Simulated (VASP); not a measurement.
Here is a VASP 6.6.1 calculation.

Contents of POSCAR:

```
Pt
1.0
    2.7606656158      0.0000000000      0.0000000000
   -1.3803328079      2.3908065546      0.0000000000
    0.0000000000      0.0000000000      4.7921340000
Pt
2
Direct
    0.6666666700      0.3333333300      0.7500000000
    0.3333333300      0.6666666700      0.2500000000
```

The input INCAR.step1:

```
SYSTEM = Pt
PREC     = Accurate       ! precision mode
ENCUT    = 600            ! plane-wave cutoff, eV
ISMEAR   = 0              ! smearing method
SIGMA    = 0.1            ! smearing width, eV
LREAL    = .FALSE.        ! projectors in reciprocal space
LASPH    = .TRUE.         ! aspherical terms in the spheres
NELM     = 60             ! most SCF steps
GGA      = PE             ! functional
ALGO     = Normal         ! electronic algorithm
EDIFF    = 1E-4           ! SCF threshold, eV
LWAVE    = .TRUE.         ! write WAVECAR
LCHARG   = .FALSE.        ! write CHGCAR
```

Contents of INCAR.step2:

```
SYSTEM = Pt
PREC     = Accurate       ! precision mode
ENCUT    = 600            ! plane-wave cutoff, eV
EDIFF    = 1E-7           ! SCF threshold, eV
ISMEAR   = 0              ! smearing method
SIGMA    = 0.1            ! smearing width, eV
LREAL    = .FALSE.        ! projectors in reciprocal space
LASPH    = .TRUE.         ! aspherical terms in the spheres
NELM     = 60             ! most SCF steps
ALGO     = Normal         ! electronic algorithm
ISIF     = 3              ! what is computed and relaxed
LWAVE    = .FALSE.        ! write WAVECAR
LCHARG   = .FALSE.        ! write CHGCAR
METAGGA  = R2SCAN         ! meta-GGA
LMIXTAU  = .TRUE.       
IBRION   = 2              ! ionic algorithm
NSW      = 90             ! ionic steps
EDIFFG   = -0.04          ! ionic threshold
ISTART   = 1
```

The input KPOINTS:

```
regular mesh
0
G
  9 9 4
  0 0 0
```

Potentials or basis: VASP PAW PBE potentials, release 64 (Pt).

Run with:

```console
$ cat potpaw_PBE.64/Pt/POTCAR > POTCAR
$ cp INCAR.step1 INCAR
$ mpirun -np 1 vasp_std > vasp.out
$ cp INCAR.step2 INCAR
$ mpirun -np 1 vasp_std > vasp.out
```

**Question.** Predict the relaxed cell.

**Answer.** a = 2.734 Å, b = 2.734 Å, c = 4.774 Å, α = 90.00°, β = 90.00°, γ = 120.00°.

**Question.** Estimate the band gap on the k mesh.

**Answer.** Zero (bands 10 and 11 overlap by 1.29 eV).

Final structure:
```
CELL_PARAMETERS angstrom
2.73418 0.00000 0.00000
-1.36709 2.36787 0.00000
0.00000 0.00000 4.77426
ATOMIC_POSITIONS crystal
Pt 0.66667 0.33333 0.75000
Pt 0.33333 0.66667 0.25000
```

Caveat: spin-orbit coupling is left out, which moves the levels of the heavy elements.

Run time: the r2SCAN cell relaxation behind this (2 atoms in its input) took 2 min on one MPI rank of Intel Xeon 6975P-C (Granite Rapids). The host was shared, so the time is rough.
